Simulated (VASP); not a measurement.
# AcTe (F-43m) in VASP: single point with PBE

Aim: the single point of AcTe with PBE.

Program: VASP 6.6.1. These are calculated values, not measurements. Logs are shortened: lines on timing, memory, paths and dates and some standing lists are left out, and cuts for length are marked.

### Step 1. The cell of the first run

The structure is cubic, space group F-43m (No. 216). The conventional cell has a = 7.483 Å, b = 7.483 Å, c = 7.483 Å, α = 90.00°, β = 90.00°, γ = 90.00°. Ac (site symmetry -43m) has 4 Te at 3.24 Å within 4.3 Å. Te (site symmetry -43m) has 4 Ac at 3.24 Å within 4.3 Å.

### Step 2. Single point, PBE

Contents of INCAR:

```
SYSTEM = AcTe
PREC = Accurate
ENCUT = 500
EDIFF = 1E-6
ISMEAR = 0
SIGMA = 0.05
LREAL = .FALSE.
LASPH = .TRUE.
NELM = 200
ALGO = Normal
ISIF = 2
LWAVE = .FALSE.
LCHARG = .FALSE.
GGA = PE
NBANDS = 16
GGA_COMPAT = .FALSE.
LMAXMIX = 6
```

Contents of KPOINTS:

```
Automatic mesh
0
G
  6 6 6
  0 0 0
```

Contents of POSCAR:

```
AcTe
1.0
    0.0000000000      3.7413270977      3.7413270977
    3.7413270977      0.0000000000      3.7413270977
    3.7413270977      3.7413270977      0.0000000000
Ac Te
1 1
Direct
    0.0000000000      0.0000000000      0.0000000000
    0.2500000000      0.2500000000      0.2500000000
```

Potentials or basis: VASP PAW PBE potentials, release 64 (Ac, Te).

On the command line:

```bash
cat potpaw_PBE.64/Ac/POTCAR potpaw_PBE.64/Te/POTCAR > POTCAR
mpirun -np 1 vasp_std > vasp.out
```

OUTCAR:

```text
SYSTEM = AcTe
   PREC = Accurate
   ENCUT = 500
   EDIFF = 1E-6
   ISMEAR = 0
   LREAL = .FALSE.
   LASPH = .TRUE.
   NELM = 200
   ISIF = 2
   GGA = PE

 ion  position               nearest neighbor table
   1  0.000  0.000  0.000-   2 3.24   2 3.24   2 3.24   2 3.24
   2  0.250  0.250  0.250-   1 3.24   1 3.24   1 3.24   1 3.24

  LATTYP: Found a face centered cubic cell.
 ALAT       =     7.4826541954

  Lattice vectors:

 A1 = (   0.0000000000,   3.7413270977,   3.7413270977)
 A2 = (   3.7413270977,   0.0000000000,   3.7413270977)
 A3 = (   3.7413270977,   3.7413270977,   0.0000000000)

Analysis of symmetry for initial positions (statically):
=====================================================================
 Subroutine PRICEL returns:
 Original cell was already a primitive cell.

 Routine SETGRP: Setting up the symmetry group for a
 face centered cubic supercell.

 Subroutine GETGRP returns: Found 24 space group operations
 (whereof 24 operations were pure point group operations)
 out of a pool of 48 trial point group operations.

The static configuration has the point symmetry T_d .

Analysis of symmetry for dynamics (positions and initial velocities):
=====================================================================
 Subroutine PRICEL returns:
 Original cell was already a primitive cell.

 Routine SETGRP: Setting up the symmetry group for a
 face centered cubic supercell.

 Subroutine GETGRP returns: Found 24 space group operations
 (whereof 24 operations were pure point group operations)
 out of a pool of 48 trial point group operations.

The dynamic configuration has the point symmetry T_d .

 Subroutine INISYM returns: Found 24 space group operations
 (whereof 24 operations are pure point group operations),
 and found     1 'primitive' translations

----------------------------------------------------------------------------------------

                                     Primitive cell

  volume of cell :     104.7387

  direct lattice vectors                    reciprocal lattice vectors
     0.000000000  3.741327098  3.741327098    -0.133642418  0.133642418  0.133642418
     3.741327098  0.000000000  3.741327098     0.133642418 -0.133642418  0.133642418
     3.741327098  3.741327098  0.000000000     0.133642418  0.133642418 -0.133642418

  length of vectors
     5.291035523  5.291035523  5.291035523     0.231475458  0.231475458  0.231475458

  position of ions in fractional coordinates (direct lattice)
     0.000000000  0.000000000  0.000000000
     0.250000000  0.250000000  0.250000000

  ion indices of the primitive-cell ions
   primitive index   ion index
                 1           1
                 2           2

----------------------------------------------------------------------------------------

 KPOINTS: Automatic mesh

Automatic generation of k-mesh.
 Grid dimensions read from file:
 generate k-points for:    6    6    6

 Generating k-lattice:

  Cartesian coordinates                     Fractional coordinates (reciprocal lattice)
    -0.022273736  0.022273736  0.022273736     0.166666667  0.000000000  0.000000000
     0.022273736 -0.022273736  0.022273736     0.000000000  0.166666667  0.000000000
     0.022273736  0.022273736 -0.022273736     0.000000000  0.000000000  0.166666667

  Length of vectors
     0.038579243  0.038579243  0.038579243

  Shift w.r.t. Gamma in fractional coordinates (k-lattice)
     0.000000000  0.000000000  0.000000000

 Subroutine IBZKPT returns following result:
 ===========================================

 Found     16 irreducible k-points:

 Following reciprocal coordinates:
            Coordinates               Weight
  0.000000  0.000000  0.000000      1.000000
  0.166667  0.000000  0.000000      8.000000
  0.333333  0.000000  0.000000      8.000000
  0.500000  0.000000  0.000000      4.000000
  0.166667  0.166667  0.000000      6.000000
  0.333333  0.166667  0.000000     24.000000
[... 8 lines left out ...]
 -0.333333  0.333333  0.166667     24.000000
 -0.333333  0.500000  0.166667     12.000000
   k-points           NKPTS =     16   k-points in BZ     NKDIM =     16   number of bands    NBANDS=     16
   number of dos      NEDOS =    301   number of ions     NIONS =      2
   total plane-waves  NPLWV =  64000
   dimension x,y,z NGX =    40 NGY =   40 NGZ =   40
   dimension x,y,z NGXF=    80 NGYF=   80 NGZF=   80
   ions per type =               1   1
   NGX,Y,Z   is equivalent  to a cutoff of  12.57, 12.57, 12.57 a.u.
   NGXF,Y,Z  is equivalent  to a cutoff of  25.14, 25.14, 25.14 a.u.
 SYSTEM =  AcTe
   PREC   = accura    normal or accurate (medium, high low for compatibility)
   ISTART =      0    job   : 0-new  1-cont  2-samecut
   ICHARG =      2    charge: 1-file 2-atom 10-const
   ISPIN  =      1    spin polarized calculation?
   LNONCOLLINEAR =      F non collinear calculations
   LSORBIT =      F    spin-orbit coupling
   LASPH  =      T    aspherical Exc in radial PAW
   ENCUT  =  500.0 eV  36.75 Ry    6.06 a.u.   9.65  9.65  9.65*2*pi/ulx,y,z
   NELM   =    200;   NELMIN=  2; NELMDL= -5     # of ELM steps
   EDIFF  = 0.1E-05   stopping-criterion for ELM
   LREAL  =      F    real-space projection
   EDIFFG = 0.1E-04   stopping-criterion for IOM
   NSW    =      0    number of steps for IOM
   IBRION =     -1    ionic relax: 0-MD 1-quasi-New 2-CG
   NFREE  =      0    steps in history (QN), initial steepest desc. (CG)
   ISIF   =      2    stress and relaxation
   ISYM   =      2    0-nonsym 1-usesym 2-fastsym
   POTIM  = 0.5000    time-step for ionic-motion
   TEBEG  =    0.0;   TEEND  =   0.0 temperature during run
   PSTRESS=    0.0 pullay stress
   NELECT =      17.0000    total number of electrons
   NUPDOWN=      -1.0000    fix difference up-down
   EMIN   =  10.00;   EMAX   =-10.00  energy-range for DOS
[... 5 lines left out ...]
     AMIX     =   0.40;   BMIX     =  1.00
     AMIX_MAG =   1.60;   BMIX_MAG =  1.00
  volume/ion in A,a.u.               =      52.37       353.41
  Fermi-wavevector in a.u.,A,eV,Ry     =   0.893008  1.687541 10.850152  0.797464
  Thomas-Fermi vector in A             =   2.015031
   LORBIT       =      0    0 simple, 1 ext, 2 COOP (PROOUT), +10 PAW based schemes
   GGA     = PE    functional components
   LHFCALC =     F    Hartree Fock is set to
   AEXX    =    0.0000 exact exchange contribution
   IVDW    =     0    specifies the selected vdW correction
   LEPSILON=     F    determine dielectric tensor
   LRPA    =     F    only Hartree local field effects (RPA)
 non-spin polarized calculation
 Gauss-broadening in eV      SIGMA  =   0.05
  energy-cutoff  :      500.00
  volume of cell :      104.74
 maximum number of plane-waves:      2698
 NGX is ok and might be reduce to    40
   NGX = 19   NGY = 19   NGZ = 19

 number of electron      16.9999999 magnetization

 Free energy of the ion-electron system (eV)
  ---------------------------------------------------
  ext. energy  EPLUGINS =         0.00000000
  ---------------------------------------------------
  free energy    TOTEN  =        -9.14048402 eV

  energy without entropy =       -9.13669036  energy(sigma->0) =       -9.13858719

 E-fermi :   4.5742     XC(G=0):  -7.8184

 val. band max:        4.5673643161   @ k =   0.1667   0.1667   0.0000
 cond. band min:       4.7160942917   @ k =   0.3333   0.1667   0.0000
 fundamental gap:      0.1487299757
 Fermi energy:         4.5742383622

 k-point     1 :       0.0000    0.0000    0.0000
  band No.  band energies     occupation
      1     -32.1680      2.00000
      2     -11.8649      2.00000
      3     -11.8649      2.00000
      4     -11.8649      2.00000
      5      -7.4403      2.00000
      6       0.8274      2.00000
[... 8 lines left out ...]
     15       8.5542      0.00000
     16       8.5542      0.00000

 k-point     2 :       0.1667    0.0000    0.0000
  band No.  band energies     occupation
      1     -32.1673      2.00000
      2     -11.9245      2.00000
      3     -11.8704      2.00000
      4     -11.8704      2.00000
      5      -7.3285      2.00000
      6       0.6608      2.00000
[... 8 lines left out ...]
     15       8.2045      0.00000
     16       8.3838      0.00000

 k-point     3 :       0.3333    0.0000    0.0000
  band No.  band energies     occupation
      1     -32.1661      2.00000
      2     -12.0365      2.00000
      3     -11.8813      2.00000
      4     -11.8813      2.00000
      5      -7.1152      2.00000
      6       0.5513      2.00000
[... 8 lines left out ...]
     15       7.3982      0.00000
     16       8.2736      0.00000

 k-point     4 :       0.5000    0.0000    0.0000
  band No.  band energies     occupation
      1     -32.1655      2.00000
      2     -12.0893      2.00000
      3     -11.8868      2.00000
      4     -11.8868      2.00000
      5      -7.0137      2.00000
      6       0.5879      2.00000
[... 8 lines left out ...]
     15       8.1603      0.00000
     16       8.4488      0.00000
[... 172 lines left out ...]
 k-point    14 :       0.5000    0.3333    0.1667
  band No.  band energies     occupation
      1     -32.1653      2.00000
      2     -12.0671      2.00000
      3     -11.9216      2.00000
      4     -11.8985      2.00000
      5      -6.9690      2.00000
      6       0.4261      2.00000
[... 8 lines left out ...]
     15       7.8371      0.00000
     16       8.2496      0.00000

 k-point    15 :      -0.3333    0.3333    0.1667
  band No.  band energies     occupation
      1     -32.1649      2.00000
      2     -12.0888      2.00000
      3     -11.9351      2.00000
      4     -11.9060      2.00000
      5      -6.8989      2.00000
      6       0.5685      2.00000
[... 8 lines left out ...]
     15       7.9089      0.00000
     16       8.1990      0.00000

 k-point    16 :      -0.3333    0.5000    0.1667
  band No.  band energies     occupation
      1     -32.1647      2.00000
      2     -12.1005      2.00000
      3     -11.9325      2.00000
      4     -11.9178      2.00000
      5      -6.8630      2.00000
      6       0.3839      2.00000
[... 8 lines left out ...]
     15       7.9410      0.00000
     16       8.2357      0.00000

------------------------ aborting loop because EDIFF is reached ----------------------------------------

  FORCE on cell =-STRESS in cart. coord.  units (eV):
  Direction    XX          YY          ZZ          XY          YZ          ZX
  --------------------------------------------------------------------------------------
  -------------------------------------------------------------------------------------
  Total        0.0144998      0.0144998      0.0144998     -0.0000000     -0.0000000      0.0000000
  in kB        0.2218015      0.2218015      0.2218015     -0.0000000     -0.0000000      0.0000000
  external PRESSURE =       0.2218015 kB  Pullay stress =       0.0000000 kB

 VOLUME and BASIS-vectors are now :
 -----------------------------------------------------------------------------
  energy-cutoff  :      500.00
  volume of cell :      104.74
      direct lattice vectors                 reciprocal lattice vectors
     0.000000000  3.741327098  3.741327098    -0.133642418  0.133642418  0.133642418
     3.741327098  0.000000000  3.741327098     0.133642418 -0.133642418  0.133642418
     3.741327098  3.741327098  0.000000000     0.133642418  0.133642418 -0.133642418

 POSITION                                       TOTAL-FORCE (eV/Angst)
 -----------------------------------------------------------------------------------
      0.00000      0.00000      0.00000        -0.000000     -0.000000     -0.000000
      1.87066      1.87066      1.87066         0.000000      0.000000      0.000000
 -----------------------------------------------------------------------------------
    total drift:                                0.000000      0.000000      0.000000

  FREE ENERGIE OF THE ION-ELECTRON SYSTEM (eV)
  ---------------------------------------------------
  free  energy   TOTEN  =        -9.1404840166 eV

  energy  without entropy=       -9.1366903626  energy(sigma->0) =       -9.13858719
```

Run time: 36 s. Hardware: 1 thread of Intel Xeon Platinum 8488C (Sapphire Rapids), shared host; peak memory 0.25 GiB.

What came out:

```
Free energy            : -9.1405 eV
Pressure               : 0.0 GPa
Band gap on the k mesh : zero (an odd number of electrons rules out a gap without spin polarisation)
```

Levels at points of the mesh, in eV from the Fermi level:
```
           k point  band 5  band 6  band 7  band 8  band 9  band 10  band 11  band 12  band 13  band 14
(0.00, 0.00, 0.00)  -12.01   -3.75   -3.75   -3.75   -0.78     1.02     1.02     2.62     2.62     2.62
(0.50, 0.00, 0.00)  -11.59   -3.99   -3.47   -3.47    0.72     1.21     1.24     1.24     2.07     2.07
(0.50, 0.50, 0.00)  -11.44   -4.45   -3.03   -3.03   -0.36     0.61     1.90     1.90     2.05     3.05
```

Caveat: spin-orbit coupling is left out, which moves the levels of the heavy elements; an odd number of electrons without spin polarisation forces a metal; a magnetic or distorted state may lie lower.

The gap in the log of VASP goes by the Fermi energy; the results here count the filled bands.